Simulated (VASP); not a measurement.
# AlN (F-43m) in VASP: a series of runs

The runs below take AlN through relaxation of cell and atoms, single point, with RPBE.

Everything below comes from runs of VASP 6.6.1. Logs are shortened: lines on timing, memory, paths and dates and some standing lists are left out, and cuts for length are marked.

**1. The cell of the first run**

Symmetry: F-43m, No. 216, cubic system. The conventional cell has a = 4.427 Å, b = 4.427 Å, c = 4.427 Å, α = 90.00°, β = 90.00°, γ = 90.00°. Al (site symmetry -43m) has 4 N at 1.92 Å within 2.5 Å. N (site symmetry -43m) has 4 Al at 1.92 Å within 2.5 Å.

**2. Relaxation of cell and atoms, RPBE**

File INCAR:

```
SYSTEM = AlN
PREC     = Accurate       ! precision mode
ENCUT    = 600            ! plane-wave cutoff, eV
EDIFF    = 1E-7           ! SCF threshold, eV
ISMEAR   = 0              ! smearing method
SIGMA    = 0.02           ! smearing width, eV
LREAL    = .False.        ! projectors in reciprocal space
LASPH    = .True.         ! aspherical terms in the spheres
NELM     = 120            ! most SCF steps
ALGO     = Normal         ! electronic algorithm
ISIF     = 3              ! what is computed and relaxed
LWAVE    = .False.        ! write WAVECAR
LCHARG   = .False.        ! write CHGCAR
GGA      = RP             ! functional
IBRION   = 2              ! ionic algorithm
NSW      = 100            ! ionic steps
EDIFFG   = -0.002         ! ionic threshold
GGA_COMPAT= .False.      
NELMIN   = 4
```

File KPOINTS:

```
Automatic mesh
0
Gamma
  10 10 10
  0 0 0
```

File POSCAR:

```
AlN
1.0
    0.0000000000      2.2133308755      2.2133308755
    2.2133308755      0.0000000000      2.2133308755
    2.2133308755      2.2133308755      0.0000000000
Al N
1 1
Direct
    0.0000000000      0.0000000000      0.0000000000
    0.2500000000      0.2500000000      0.2500000000
```

Potentials or basis: VASP PAW PBE potentials, release 64 (Al, N).

Run with:

```console
$ cat potpaw_PBE.64/Al/POTCAR potpaw_PBE.64/N/POTCAR > POTCAR
$ mpirun -np 1 vasp_std > vasp.out
```

OUTCAR:

```text
SYSTEM = AlN
   PREC = Accurate
   ENCUT = 600
   EDIFF = 1E-7
   ISMEAR = 0
   LREAL = .False.
   LASPH = .True.
   NELM = 120
   ISIF = 3
   GGA = RP
   IBRION = 2
   NSW = 100
   EDIFFG = -0.002
   NELMIN = 4

 ion  position               nearest neighbor table
   1  0.000  0.000  0.000-   2 1.92   2 1.92   2 1.92   2 1.92
   2  0.250  0.250  0.250-   1 1.92   1 1.92   1 1.92   1 1.92

  LATTYP: Found a face centered cubic cell.
 ALAT       =     4.4266617510

  Lattice vectors:

 A1 = (   0.0000000000,   2.2133308755,   2.2133308755)
 A2 = (   2.2133308755,   0.0000000000,   2.2133308755)
 A3 = (   2.2133308755,   2.2133308755,   0.0000000000)

Analysis of symmetry for initial positions (statically):
=====================================================================
 Subroutine PRICEL returns:
 Original cell was already a primitive cell.

 Routine SETGRP: Setting up the symmetry group for a
 face centered cubic supercell.

 Subroutine GETGRP returns: Found 24 space group operations
 (whereof 24 operations were pure point group operations)
 out of a pool of 48 trial point group operations.

The static configuration has the point symmetry T_d .

Analysis of symmetry for dynamics (positions and initial velocities):
=====================================================================
 Subroutine PRICEL returns:
 Original cell was already a primitive cell.

 Routine SETGRP: Setting up the symmetry group for a
 face centered cubic supercell.

 Subroutine GETGRP returns: Found 24 space group operations
 (whereof 24 operations were pure point group operations)
 out of a pool of 48 trial point group operations.

The dynamic configuration has the point symmetry T_d .

 Subroutine INISYM returns: Found 24 space group operations
 (whereof 24 operations are pure point group operations),
 and found     1 'primitive' translations

----------------------------------------------------------------------------------------

                                     Primitive cell

  volume of cell :      21.6855

  direct lattice vectors                    reciprocal lattice vectors
     0.000000000  2.213330876  2.213330876    -0.225903865  0.225903865  0.225903865
     2.213330876  0.000000000  2.213330876     0.225903865 -0.225903865  0.225903865
     2.213330876  2.213330876  0.000000000     0.225903865  0.225903865 -0.225903865

  length of vectors
     3.130122542  3.130122542  3.130122542     0.391276972  0.391276972  0.391276972

  position of ions in fractional coordinates (direct lattice)
     0.000000000  0.000000000  0.000000000
     0.250000000  0.250000000  0.250000000

  ion indices of the primitive-cell ions
   primitive index   ion index
                 1           1
                 2           2

----------------------------------------------------------------------------------------

 KPOINTS: Automatic mesh

Automatic generation of k-mesh.
 Grid dimensions read from file:
 generate k-points for:   10   10   10

 Generating k-lattice:

  Cartesian coordinates                     Fractional coordinates (reciprocal lattice)
    -0.022590387  0.022590387  0.022590387     0.100000000  0.000000000  0.000000000
     0.022590387 -0.022590387  0.022590387     0.000000000  0.100000000  0.000000000
     0.022590387  0.022590387 -0.022590387     0.000000000  0.000000000  0.100000000

  Length of vectors
     0.039127697  0.039127697  0.039127697

  Shift w.r.t. Gamma in fractional coordinates (k-lattice)
     0.000000000  0.000000000  0.000000000

 Subroutine IBZKPT returns following result:
 ===========================================

 Found     47 irreducible k-points:

 Following reciprocal coordinates:
            Coordinates               Weight
  0.000000  0.000000  0.000000      1.000000
  0.100000  0.000000  0.000000      8.000000
  0.200000  0.000000  0.000000      8.000000
  0.300000  0.000000  0.000000      8.000000
  0.400000  0.000000  0.000000      8.000000
  0.500000  0.000000  0.000000      4.000000
[... 16 lines left out ...]
  0.300000  0.300000  0.000000      6.000000
  0.400000  0.300000  0.000000     24.000000
 [... further k-points ...]
   k-points           NKPTS =     47   k-points in BZ     NKDIM =     47   number of bands    NBANDS=      8
   number of dos      NEDOS =    301   number of ions     NIONS =      2
   total plane-waves  NPLWV =  21952
   dimension x,y,z NGX =    28 NGY =   28 NGZ =   28
   dimension x,y,z NGXF=    56 NGYF=   56 NGZF=   56
   ions per type =               1   1
   NGX,Y,Z   is equivalent  to a cutoff of  14.87, 14.87, 14.87 a.u.
   NGXF,Y,Z  is equivalent  to a cutoff of  29.74, 29.74, 29.74 a.u.
 SYSTEM =  AlN
   PREC   = accura    normal or accurate (medium, high low for compatibility)
   ISTART =      0    job   : 0-new  1-cont  2-samecut
   ICHARG =      2    charge: 1-file 2-atom 10-const
   ISPIN  =      1    spin polarized calculation?
   LNONCOLLINEAR =      F non collinear calculations
   LSORBIT =      F    spin-orbit coupling
   LASPH  =      T    aspherical Exc in radial PAW
   ENCUT  =  600.0 eV  44.10 Ry    6.64 a.u.   6.25  6.25  6.25*2*pi/ulx,y,z
   NELM   =    120;   NELMIN=  4; NELMDL= -5     # of ELM steps
   EDIFF  = 0.1E-06   stopping-criterion for ELM
   LREAL  =      F    real-space projection
   EDIFFG = -.2E-02   stopping-criterion for IOM
   NSW    =    100    number of steps for IOM
   IBRION =      2    ionic relax: 0-MD 1-quasi-New 2-CG
   NFREE  =      1    steps in history (QN), initial steepest desc. (CG)
   ISIF   =      3    stress and relaxation
   ISYM   =      2    0-nonsym 1-usesym 2-fastsym
   POTIM  = 0.5000    time-step for ionic-motion
   TEBEG  =    0.0;   TEEND  =   0.0 temperature during run
   PSTRESS=    0.0 pullay stress
   NELECT =       8.0000    total number of electrons
   NUPDOWN=      -1.0000    fix difference up-down
   EMIN   =  10.00;   EMAX   =-10.00  energy-range for DOS
   EFERMI =   0.00;   METHOD = LEGACY
   ISMEAR =     0;   SIGMA  =   0.02  broadening in eV -4-tet -1-fermi 0-gaus
   EFERMI_NEDOS =   21; number of points for ismear=-14 and -15
   IALGO  =     38    algorithm
   IMIX   =      4    mixing-type and parameters
     AMIX     =   0.40;   BMIX     =  1.00
     AMIX_MAG =   1.60;   BMIX_MAG =  1.00
  volume/ion in A,a.u.               =      10.84        73.17
  Fermi-wavevector in a.u.,A,eV,Ry     =   1.174127  2.218779 18.756648  1.378575
  Thomas-Fermi vector in A             =   2.310529
   LORBIT       =      0    0 simple, 1 ext, 2 COOP (PROOUT), +10 PAW based schemes
   GGA     = RP    functional components
   LHFCALC =     F    Hartree Fock is set to
   AEXX    =    0.0000 exact exchange contribution
   IVDW    =     0    specifies the selected vdW correction
   LEPSILON=     F    determine dielectric tensor
   LRPA    =     F    only Hartree local field effects (RPA)
 conjugate gradient relaxation of ions
 non-spin polarized calculation
 Gauss-broadening in eV      SIGMA  =   0.02
  energy-cutoff  :      600.00
  volume of cell :       21.69
 maximum number of plane-waves:       740
 NGX is ok and might be reduce to    28

--------------------------------------- Ionic step        1  -------------------------------------------

 number of electron       8.0000000 magnetization

 Free energy of the ion-electron system (eV)
  ---------------------------------------------------
  ext. energy  EPLUGINS =         0.00000000
  ---------------------------------------------------
  free energy    TOTEN  =       -14.13431107 eV

  energy without entropy =      -14.13431107  energy(sigma->0) =      -14.13431107

------------------------ aborting loop because EDIFF is reached ----------------------------------------

  FORCE on cell =-STRESS in cart. coord.  units (eV):
  Direction    XX          YY          ZZ          XY          YZ          ZX
  --------------------------------------------------------------------------------------
  -------------------------------------------------------------------------------------
  Total       -0.0348375     -0.0348375     -0.0348375     -0.0000000      0.0000000      0.0000000
  in kB       -2.5738839     -2.5738839     -2.5738839     -0.0000000      0.0000000      0.0000000
  external PRESSURE =      -2.5738839 kB  Pullay stress =       0.0000000 kB
[... 57 lines left out ...]
  energy  without entropy=      -14.1343222596  energy(sigma->0) =      -14.13432226

--------------------------------------- Ionic step        3  -------------------------------------------

 number of electron       8.0000000 magnetization

 Free energy of the ion-electron system (eV)
  ---------------------------------------------------
  ext. energy  EPLUGINS =         0.00000000
  ---------------------------------------------------
  free energy    TOTEN  =       -14.13433709 eV

  energy without entropy =      -14.13433709  energy(sigma->0) =      -14.13433709

 E-fermi :   5.8193     XC(G=0): -10.6377

 val. band max:        5.7244458588   @ k =   0.0000   0.0000   0.0000
 cond. band min:       9.0668227164   @ k =   0.5000   0.5000   0.0000
 fundamental gap:      3.3423768576
 Fermi energy:         5.8192771252

 k-point     1 :       0.0000    0.0000    0.0000
  band No.  band energies     occupation
      1      -9.0788      2.00000
      2       5.7244      2.00000
      3       5.7244      2.00000
      4       5.7244      2.00000
      5       9.6212      0.00000
      6      18.0140      0.00000
      7      18.0140      0.00000
      8      18.0140      0.00000
[... 243 lines left out ...]
 k-point    24 :       0.4000    0.3000    0.0000
  band No.  band energies     occupation
      1      -7.1987      2.00000
      2       1.6740      2.00000
      3       4.0767      2.00000
      4       4.3632      2.00000
      5      10.5998      0.00000
      6      15.1047      0.00000
      7      17.6313      0.00000
      8      19.9998      0.00000

 [... further k-points ...]
[... 5 lines left out ...]
  --------------------------------------------------------------------------------------
  -------------------------------------------------------------------------------------
  Total        0.0012927      0.0012927      0.0012927     -0.0000000      0.0000000     -0.0000000
  in kB        0.0956487      0.0956487      0.0956487     -0.0000000      0.0000000     -0.0000000
  external PRESSURE =       0.0956487 kB  Pullay stress =       0.0000000 kB
[... 17 lines left out ...]
  FREE ENERGIE OF THE ION-ELECTRON SYSTEM (eV)
  ---------------------------------------------------
  free  energy   TOTEN  =       -14.1343370907 eV

  energy  without entropy=      -14.1343370907  energy(sigma->0) =      -14.13433709

 reached required accuracy - stopping structural energy minimisation
```

It took 31 s on 1 thread of Intel Xeon 8481C, shared host; peak memory 0.15 GiB.

What came out:

```
Free energy                           : -14.1343 eV
Relaxed volume                        : 10.83 Å³/atom
Relaxed cell                          : a = 3.129 Å, b = 3.129 Å, c = 3.129 Å, α = 60.00°, β = 60.00°, γ = 60.00°
Space group after relaxing (to 0.1 Å) : F-43m (No. 216)
Energy gained by relaxing             : 0.0 meV/atom
Ionic steps                           : 3
Pressure after relaxing               : 0.0 GPa
Band gap on the k mesh                : 3.34 eV (least direct gap 3.90 eV)
```

Final structure:
```
CELL_PARAMETERS angstrom
0.00000 2.21225 2.21225
2.21225 0.00000 2.21225
2.21225 2.21225 0.00000
ATOMIC_POSITIONS crystal
Al 0.00000 0.00000 0.00000
N 0.25000 0.25000 0.25000
```

Levels at points of the mesh, in eV from the valence-band top:
```tsv
k point	band 1	band 2	band 3	band 4	band 5	band 6	band 7	band 8
(0.00, 0.00, 0.00)	-14.80	0.00	0.00	0.00	3.90	12.29	12.29	12.29
(0.50, 0.00, 0.00)	-12.89	-5.66	-0.47	-0.47	7.12	9.66	10.98	10.98
(0.50, 0.50, 0.00)	-12.30	-4.75	-1.72	-1.72	3.34	8.49	13.58	15.38
```

Caveat: the PAW data sets were made with another functional, which shifts forces and pressure a little.

**3. Single point, RPBE**

File INCAR:

```
PREC     = Accurate       # precision mode
ENCUT    = 600            # plane-wave cutoff, eV
EDIFF    = 1E-6           # SCF threshold, eV
ISMEAR   = 0              # smearing method
SIGMA    = 0.02           # smearing width, eV
LREAL    = F              # projectors in reciprocal space
LASPH    = T              # aspherical terms in the spheres
NELM     = 120            # most SCF steps
ALGO     = Normal         # electronic algorithm
ISIF     = 2              # what is computed and relaxed
LWAVE    = F              # write WAVECAR
LCHARG   = T              # write CHGCAR
GGA      = RP             # functional
LELF     = T              # ELF
LVHAR    = T            
NBANDS   = 11             # bands
GGA_COMPAT= F
```

File KPOINTS:

```
Automatic mesh
0
Gamma
  10 10 10
```

File POSCAR:

```
AlN
1.0
    0.0000000000      2.2147374396      2.2147374396
    2.2147374396      0.0000000000      2.2147374396
    2.2147374396      2.2147374396      0.0000000000
Al N
1 1
Direct
    0.0000000000      0.0000000000      0.0000000000
    0.2500000000      0.2500000000      0.2500000000
```

Potentials or basis: VASP PAW PBE potentials, release 64 (Al, N).

Run with:

```console
$ cat potpaw_PBE.64/Al/POTCAR potpaw_PBE.64/N/POTCAR > POTCAR
$ mpirun -np 1 vasp_std > vasp.out
```

Run time: 14 s. Hardware: 1 thread of Intel Xeon 8481C, shared host; peak memory 0.15 GiB.

Results (log left out):

| Property | Result |
| --- | --- |
| Free energy | -14.1342 eV |
| Pressure | -0.6 GPa |
| Band gap on the k mesh | 3.34 eV (least direct gap 3.87 eV) |

Levels at points of the mesh, in eV from the valence-band top:
```csv
k point,band 1,band 2,band 3,band 4,band 5,band 6,band 7,band 8,band 9
"(0.00, 0.00, 0.00)",-14.78,0.00,0.00,0.00,3.87,12.26,12.26,12.26,17.37
"(0.50, 0.00, 0.00)",-12.88,-5.65,-0.47,-0.47,7.09,9.64,10.96,10.96,17.59
"(0.50, 0.50, 0.00)",-12.30,-4.74,-1.72,-1.72,3.34,8.47,13.53,15.34,15.34
```

Caveat: the PAW data sets were made with another functional, which shifts forces and pressure a little.
